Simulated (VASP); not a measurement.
# Al2O3 (R3m) in VASP: further runs

The runs below take Al2O3 through single point, with PBE, PBE+D3(BJ), PBEsol.

Everything below comes from runs of VASP 6.6.1. Logs are shortened: lines on timing, memory, paths and dates and some standing lists are left out, and cuts for length are marked.

### Step 1. The cell of the first run

Symmetry: R3m, No. 160, trigonal system. The conventional cell has a = 3.233 Å, b = 3.233 Å, c = 14.909 Å, α = 90.00°, β = 90.00°, γ = 120.00°. Within 2.7 Å of Al (site symmetry 3m) lie 7 O at 2.03 to 2.46 Å. Within 2.2 Å of Al (site symmetry 3m) lie 5 O at 1.66 to 1.87 Å. Within 2.6 Å of O (site symmetry 3m) lie 4 Al at 1.87 to 2.46 Å and 6 O at 2.50 to 2.51 Å. Within 2.2 Å of O (site symmetry 3m) lie 4 Al at 1.66 to 2.04 Å. Within 2.2 Å of O (site symmetry 3m) lie 4 Al at 1.69 to 2.03 Å.

### Step 2. Single point, PBE

INCAR reads:

```
ALGO = Normal ; EDIFF = 1E-6
ENCUT = 600 ; GGA = PE
GGA_COMPAT = False ; ISIF = 2
ISMEAR = 0 ; LASPH = True
LCHARG = False ; LREAL = False
LWAVE = False ; NBANDS = 20
NELM = 120 ; PREC = Accurate
SIGMA = 0.05
```

KPOINTS reads:

```
k-points
0
Gamma
  12 12 12
```

POSCAR reads:

```
Al2O3
1.0
    1.6167343789      0.9334220288      4.9696032860
   -1.6167343789      0.9334220288      4.9696032860
    0.0000000000     -1.8668440577      4.9696032860
Al O
2 3
Direct
    0.8070612800      0.8070612800      0.8070612800
    0.3067396100      0.3067396100      0.3067396100
    0.9718274100      0.9718274100      0.9718274100
    0.4178758700      0.4178758700      0.4178758700
    0.1934948100      0.1934948100      0.1934948100
```

Potentials or basis: VASP PAW PBE potentials, release 64 (Al, O).

On the command line:

```console
$ cat potpaw_PBE.64/Al/POTCAR potpaw_PBE.64/O/POTCAR > POTCAR
$ mpirun -np 1 vasp_std > vasp.out
```

OUTCAR:

```text
EDIFF = 1E-6
   ENCUT = 600
   GGA = PE
   ISIF = 2
   ISMEAR = 0
   LASPH = True
   LREAL = False
   NELM = 120
   PREC = Accurate

 ion  position               nearest neighbor table
   1  0.807  0.807  0.807-   5 2.03   5 2.03   5 2.03   4 2.04   4 2.04   4 2.04   3 2.46   2 3.10
                             2 3.10   2 3.10   2 3.11   2 3.11   2 3.11
   2  0.307  0.307  0.307-   4 1.66   5 1.69   3 1.87   3 1.87   3 1.87   1 3.10   1 3.10   1 3.10
                             1 3.11   1 3.11   1 3.11
   3  0.972  0.972  0.972-   2 1.87   2 1.87   2 1.87   1 2.46
   4  0.418  0.418  0.418-   2 1.66   1 2.04   1 2.04   1 2.04
   5  0.193  0.193  0.193-   2 1.69   1 2.03   1 2.03   1 2.03

  LATTYP: Found a trigonal (rhomboedric) cell.
 ALAT       =     5.3086781364
 COS(alpha) =     0.8145039985

  Lattice vectors:

 A1 = (   1.6167343789,   0.9334220288,   4.9696032860)
 A2 = (  -1.6167343789,   0.9334220288,   4.9696032860)
 A3 = (   0.0000000000,  -1.8668440577,   4.9696032860)

Analysis of symmetry for initial positions (statically):
=====================================================================
 Subroutine PRICEL returns:
 Original cell was already a primitive cell.

 Routine SETGRP: Setting up the symmetry group for a
 trigonal (rhombohedral) supercell.

 Subroutine GETGRP returns: Found  6 space group operations
 (whereof  6 operations were pure point group operations)
 out of a pool of 12 trial point group operations.

The static configuration has the point symmetry C_3v.

Analysis of symmetry for dynamics (positions and initial velocities):
=====================================================================
 Subroutine PRICEL returns:
 Original cell was already a primitive cell.

 Routine SETGRP: Setting up the symmetry group for a
 trigonal (rhombohedral) supercell.

 Subroutine GETGRP returns: Found  6 space group operations
 (whereof  6 operations were pure point group operations)
 out of a pool of 12 trial point group operations.

The dynamic configuration has the point symmetry C_3v.

 Subroutine INISYM returns: Found  6 space group operations
 (whereof  6 operations are pure point group operations),
 and found     1 'primitive' translations

----------------------------------------------------------------------------------------

                                     Primitive cell

  volume of cell :      44.9976

  direct lattice vectors                    reciprocal lattice vectors
     1.616734379  0.933422029  4.969603286     0.309265397  0.178554460  0.067074435
    -1.616734379  0.933422029  4.969603286    -0.309265397  0.178554460  0.067074435
     0.000000000 -1.866844058  4.969603286     0.000000000 -0.357108921  0.067074435

  length of vectors
     5.308678136  5.308678136  5.308678136     0.363353493  0.363353493  0.363353493

  position of ions in fractional coordinates (direct lattice)
     0.807061280  0.807061280  0.807061280
     0.306739610  0.306739610  0.306739610
     0.971827410  0.971827410  0.971827410
     0.417875870  0.417875870  0.417875870
     0.193494810  0.193494810  0.193494810

  ion indices of the primitive-cell ions
   primitive index   ion index
                 1           1
                 2           2
                 3           3
                 4           4
                 5           5

----------------------------------------------------------------------------------------

 KPOINTS: k-points

Automatic generation of k-mesh.
 Grid dimensions read from file:
 generate k-points for:   12   12   12

 Generating k-lattice:

  Cartesian coordinates                     Fractional coordinates (reciprocal lattice)
     0.025772116  0.014879538  0.005589536     0.083333333  0.000000000 -0.000000000
    -0.025772116  0.014879538  0.005589536     0.000000000  0.083333333 -0.000000000
     0.000000000 -0.029759077  0.005589536    -0.000000000 -0.000000000  0.083333333

  Length of vectors
     0.030279458  0.030279458  0.030279458

  Shift w.r.t. Gamma in fractional coordinates (k-lattice)
     0.000000000  0.000000000  0.000000000

 Subroutine IBZKPT returns following result:
 ===========================================

 Found    189 irreducible k-points:

 Following reciprocal coordinates:
            Coordinates               Weight
  0.000000  0.000000  0.000000      1.000000
  0.083333 -0.000000 -0.000000      6.000000
  0.166667 -0.000000 -0.000000      6.000000
  0.250000 -0.000000 -0.000000      6.000000
  0.333333  0.000000 -0.000000      6.000000
  0.416667  0.000000  0.000000      6.000000
[... 16 lines left out ...]
  0.500000  0.166667 -0.000000     12.000000
 -0.416667  0.166667 -0.000000     12.000000
 [... further k-points ...]
   k-points           NKPTS =    189   k-points in BZ     NKDIM =    189   number of bands    NBANDS=     20
   number of dos      NEDOS =    301   number of ions     NIONS =      5
   total plane-waves  NPLWV =  74088
   dimension x,y,z NGX =    42 NGY =   42 NGZ =   42
   dimension x,y,z NGXF=    84 NGYF=   84 NGZF=   84
   ions per type =               2   3
   NGX,Y,Z   is equivalent  to a cutoff of  13.15, 13.15, 13.15 a.u.
   NGXF,Y,Z  is equivalent  to a cutoff of  26.31, 26.31, 26.31 a.u.
 SYSTEM =  unknown system
   PREC   = accura    normal or accurate (medium, high low for compatibility)
   ISTART =      0    job   : 0-new  1-cont  2-samecut
   ICHARG =      2    charge: 1-file 2-atom 10-const
   ISPIN  =      1    spin polarized calculation?
   LNONCOLLINEAR =      F non collinear calculations
   LSORBIT =      F    spin-orbit coupling
   LASPH  =      T    aspherical Exc in radial PAW
   ENCUT  =  600.0 eV  44.10 Ry    6.64 a.u.  10.60 10.60 10.60*2*pi/ulx,y,z
   NELM   =    120;   NELMIN=  2; NELMDL= -5     # of ELM steps
   EDIFF  = 0.1E-05   stopping-criterion for ELM
   LREAL  =      F    real-space projection
   EDIFFG = 0.1E-04   stopping-criterion for IOM
   NSW    =      0    number of steps for IOM
   IBRION =     -1    ionic relax: 0-MD 1-quasi-New 2-CG
   NFREE  =      0    steps in history (QN), initial steepest desc. (CG)
   ISIF   =      2    stress and relaxation
   ISYM   =      2    0-nonsym 1-usesym 2-fastsym
   POTIM  = 0.5000    time-step for ionic-motion
   TEBEG  =    0.0;   TEEND  =   0.0 temperature during run
   PSTRESS=    0.0 pullay stress
   NELECT =      24.0000    total number of electrons
   NUPDOWN=      -1.0000    fix difference up-down
   EMIN   =  10.00;   EMAX   =-10.00  energy-range for DOS
   EFERMI =   0.00;   METHOD = LEGACY
   ISMEAR =     0;   SIGMA  =   0.05  broadening in eV -4-tet -1-fermi 0-gaus
   EFERMI_NEDOS =   21; number of points for ismear=-14 and -15
   IALGO  =     38    algorithm
   IMIX   =      4    mixing-type and parameters
     AMIX     =   0.40;   BMIX     =  1.00
     AMIX_MAG =   1.60;   BMIX_MAG =  1.00
  volume/ion in A,a.u.               =       9.00        60.73
  Fermi-wavevector in a.u.,A,eV,Ry     =   1.327645  2.508886 23.982196  1.762642
  Thomas-Fermi vector in A             =   2.456942
   LORBIT       =      0    0 simple, 1 ext, 2 COOP (PROOUT), +10 PAW based schemes
   GGA     = PE    functional components
   LHFCALC =     F    Hartree Fock is set to
   AEXX    =    0.0000 exact exchange contribution
   IVDW    =     0    specifies the selected vdW correction
   LEPSILON=     F    determine dielectric tensor
   LRPA    =     F    only Hartree local field effects (RPA)
 non-spin polarized calculation
 Gauss-broadening in eV      SIGMA  =   0.05
  energy-cutoff  :      600.00
  volume of cell :       45.00
 maximum number of plane-waves:      1529
   NGX = 21   NGY = 21   NGZ = 21

 number of electron      24.0000001 magnetization

 Free energy of the ion-electron system (eV)
  ---------------------------------------------------
  ext. energy  EPLUGINS =         0.00000000
  ---------------------------------------------------
  free energy    TOTEN  =       -35.37875897 eV

  energy without entropy =      -35.37875897  energy(sigma->0) =      -35.37875897

 E-fermi :   6.6696     XC(G=0): -11.3676

 val. band max:        6.4644139475   @ k =   0.5000  -0.0000  -0.0000
 cond. band min:       9.7212316626   @ k =   0.0000   0.0000   0.0000
 fundamental gap:      3.2568177152
 Fermi energy:         6.6695695696

 k-point     1 :       0.0000    0.0000    0.0000
  band No.  band energies     occupation
      1     -13.2581      2.00000
      2     -10.7415      2.00000
      3     -10.4204      2.00000
      4       1.1749      2.00000
      5       2.7484      2.00000
      6       3.2676      2.00000
[... 12 lines left out ...]
     19      18.6636      0.00000
     20      21.6924      0.00000

 k-point     2 :       0.0833   -0.0000   -0.0000
  band No.  band energies     occupation
      1     -13.1906      2.00000
      2     -10.7627      2.00000
      3     -10.3860      2.00000
      4       1.0254      2.00000
      5       2.3532      2.00000
      6       3.1735      2.00000
[... 12 lines left out ...]
     19      18.8372      0.00000
     20      21.3468      0.00000

 k-point     3 :       0.1667   -0.0000   -0.0000
  band No.  band energies     occupation
      1     -12.9944      2.00000
      2     -10.7977      2.00000
      3     -10.3269      2.00000
      4       0.6733      2.00000
      5       1.7491      2.00000
      6       2.9606      2.00000
[... 12 lines left out ...]
     19      19.3356      0.00000
     20      20.6275      0.00000

 k-point     4 :       0.2500   -0.0000   -0.0000
  band No.  band energies     occupation
      1     -12.6901      2.00000
      2     -10.8208      2.00000
      3     -10.3086      2.00000
      4       0.2685      2.00000
      5       1.1981      2.00000
      6       2.6902      2.00000
[... 429 lines left out ...]
 k-point    23 :       0.5000    0.1667   -0.0000
  band No.  band energies     occupation
      1     -11.7760      2.00000
      2     -10.9576      2.00000
      3     -10.5001      2.00000
      4      -0.1429      2.00000
      5       0.4335      2.00000
      6       1.4682      2.00000
[... 12 lines left out ...]
     19      20.2156      0.00000
     20      20.6021      0.00000

 k-point    24 :      -0.4167    0.1667   -0.0000
  band No.  band energies     occupation
      1     -11.6363      2.00000
      2     -10.9532      2.00000
      3     -10.5671      2.00000
      4      -0.2622      2.00000
      5       0.3545      2.00000
      6       1.5508      2.00000
[... 12 lines left out ...]
     19      20.4059      0.00000
     20      20.6318      0.00000

 [... further k-points ...]

------------------------ aborting loop because EDIFF is reached ----------------------------------------

  FORCE on cell =-STRESS in cart. coord.  units (eV):
  Direction    XX          YY          ZZ          XY          YZ          ZX
  --------------------------------------------------------------------------------------
  -------------------------------------------------------------------------------------
  Total       -3.4378684     -3.4378684     17.7625940      0.0000000     -0.0000000      0.0000000
  in kB     -122.4080967   -122.4080967    632.4515766      0.0000000     -0.0000000      0.0000000
  external PRESSURE =     129.2117944 kB  Pullay stress =       0.0000000 kB

 VOLUME and BASIS-vectors are now :
 -----------------------------------------------------------------------------
  energy-cutoff  :      600.00
  volume of cell :       45.00
      direct lattice vectors                 reciprocal lattice vectors
     1.616734379  0.933422029  4.969603286     0.309265397  0.178554460  0.067074435
    -1.616734379  0.933422029  4.969603286    -0.309265397  0.178554460  0.067074435
     0.000000000 -1.866844058  4.969603286     0.000000000 -0.357108921  0.067074435

 POSITION                                       TOTAL-FORCE (eV/Angst)
 -----------------------------------------------------------------------------------
      0.00000     -0.00000     12.03232         0.000000     -0.000000      1.212959
      0.00000     -0.00000      4.57312         0.000000      0.000000     -1.041910
      0.00000     -0.00000     14.48879         0.000000      0.000000     -0.431198
      0.00000     -0.00000      6.23003         0.000000     -0.000000      3.578076
      0.00000     -0.00000      2.88478         0.000000      0.000000     -3.317927
 -----------------------------------------------------------------------------------
    total drift:                                0.000000      0.000000     -0.000029

  FREE ENERGIE OF THE ION-ELECTRON SYSTEM (eV)
  ---------------------------------------------------
  free  energy   TOTEN  =       -35.3787589659 eV

  energy  without entropy=      -35.3787589659  energy(sigma->0) =      -35.37875897
```

Run time: 11 min. Hardware: 1 thread of Intel Xeon 8259CL, shared host; peak memory 0.36 GiB.

Results:

| Quantity | Value |
| --- | --- |
| Free energy | -35.3788 eV |
| Pressure | 12.9 GPa |
| Largest force | 3.578 eV/Å |
| Band gap on the k mesh | 3.26 eV (least direct gap 3.41 eV) |

Forces on the atoms (eV/Å):
```
Al   0.000  0.000  1.213
Al   0.000  0.000 -1.042
O    0.000  0.000 -0.431
O    0.000  0.000  3.578
O    0.000  0.000 -3.318
```

Caveat: the cell stands under pressure; forces of over 1 eV/Å act on the atoms, so gaps and moduli don't describe the material at rest. A k mesh can miss the band edges.

(Part 1 of 2 ends here.)
